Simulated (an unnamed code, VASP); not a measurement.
# Mg7Fe in VASP and in the unnamed code

INCAR

```
ALGO     = Normal         # electronic algorithm
EDIFF    = 1E-7           # SCF threshold, eV
ENCUT    = 520            # plane-wave cutoff, eV
GGA      = PE             # functional
ISIF     = 2              # what is computed and relaxed
ISMEAR   = -1             # smearing method
ISPIN    = 2              # spin polarisation
LASPH    = T              # aspherical terms in the spheres
LCHARG   = F              # write CHGCAR
LMAXMIX  = 4              # l up to which the mixer works
LORBIT   = 11             # projections on sites
LREAL    = F              # projectors in reciprocal space
LWAVE    = F              # write WAVECAR
MAGMOM   = 3 0 0 0 0 0 0 0 # initial moments
NBANDS   = 25             # bands
NELM     = 150            # most SCF steps
PREC     = Accurate       # precision mode
SIGMA    = 0.05           # smearing width, eV
```

Contents of KPOINTS:

```
k-points
0
Gamma
  5 5 6
```

Contents of POSCAR:

```
Mg7Fe
1.0
    6.1301789719      0.0000000000      0.0000000000
   -3.0650894860      5.3088907194      0.0000000000
    0.0000000000      0.0000000000      4.9088930000
Fe Mg
1 7
Direct
    0.0000000000      0.0000000000      0.0000000000
    0.3333333333      0.6666666667      0.5000000000
    0.8431255000      0.6862510000      0.5000000000
    0.8431255000      0.1568745000      0.5000000000
    0.3137490000      0.1568745000      0.5000000000
    0.9992970000      0.4996485000      0.0000000000
    0.5003515000      0.4996485000      0.0000000000
    0.5003515000      0.0007030000      0.0000000000
```

File input.yaml:

```yaml
crystal:
  lattice:
    - [6.1301789719, 0.0, 0.0]
    - [-3.065089486, 5.3088907194, 0.0]
    - [0.0, 0.0, 4.908893]
  atoms:
    - { symbol: Fe, position: [0.0, 0.0, 0.0], spin: 3.0 }
    - { symbol: Mg, position: [0.3333333333, 0.6666666667, 0.5] }
    - { symbol: Mg, position: [0.8431255, 0.686251, 0.5] }
    - { symbol: Mg, position: [0.8431255, 0.1568745, 0.5] }
    - { symbol: Mg, position: [0.313749, 0.1568745, 0.5] }
    - { symbol: Mg, position: [0.999297, 0.4996485, 0.0] }
    - { symbol: Mg, position: [0.5003515, 0.4996485, 0.0] }
    - { symbol: Mg, position: [0.5003515, 0.000703, 0.0] }
hamiltonian:
  xc: pbe
  pseudopotentials: { kind: paw }
magnetization:
  spin_polarized: true
kpoints:
  mp_grid: { grid: [5, 5, 6] }
scf:
  occupations: { method: fermi_dirac, width: 0.05 }
output:
  forces: true
  stress: true
  eigenvalues: true
```

Alike in both runs: task single point; functional PBE; k mesh 5 × 5 × 6; occupations fermi-dirac, width 0.05 eV; collinear spin.

|  | VASP | unnamed code |
| --- | --- | --- |
| version | VASP 6.6.1 | unnamed code |
| potentials or method | VASP PAW PBE potentials, release 64 (Fe, Mg) | unnamed-code PAW |
| plane-wave cutoff (eV) | 520 | 420 |
| valence electrons in the cell | 22 | 86 |

VASP gave:

```
gap on the k mesh at the Fermi level (eV)                     : none
pressure (GPa)                                                : 1.4
traceless stress, the component that is largest in VASP (GPa) : -0.31
rms of the force components (eV/Å)                            : 0.054
net moment per atom (μB)                                      : 0.30
size of the moment on the site where the two differ most (μB) : 2.61
```

Problem. Estimate the unnamed code's values.

Solution. gap on the k mesh at the Fermi level (eV): none; pressure (GPa): 1.5; traceless stress, the component that is largest in VASP (GPa): -0.29; rms of the force components (eV/Å): 0.053; net moment per atom (μB): 0.30; size of the moment on the site where the two differ most (μB): 2.67.

Site moments also hang on the region over which each program counts them. Atom by atom the forces differ by 0.001 eV/Å (rms over components). A gap of «none» marks a metal or a gap that the smearing closes. VASP's potentials hold 22 valence electrons a cell and the unnamed code's 86, so a difference there can come from the potentials and not from the codes.

Time and hardware:

- unnamed code: 10 s of wall time on 4 threads of an Arm Neoverse V2, started by `dft run input.yaml --threads 4 --pin off --max-ram 10240MiB --backend cpu --events-out ev --progress --plain --runs-dir out`.

Each run was timed once on a shared host, so it is rough. A run may also have computed things that aren't shown. The unnamed code was a development build. These times show the scale of the cost.
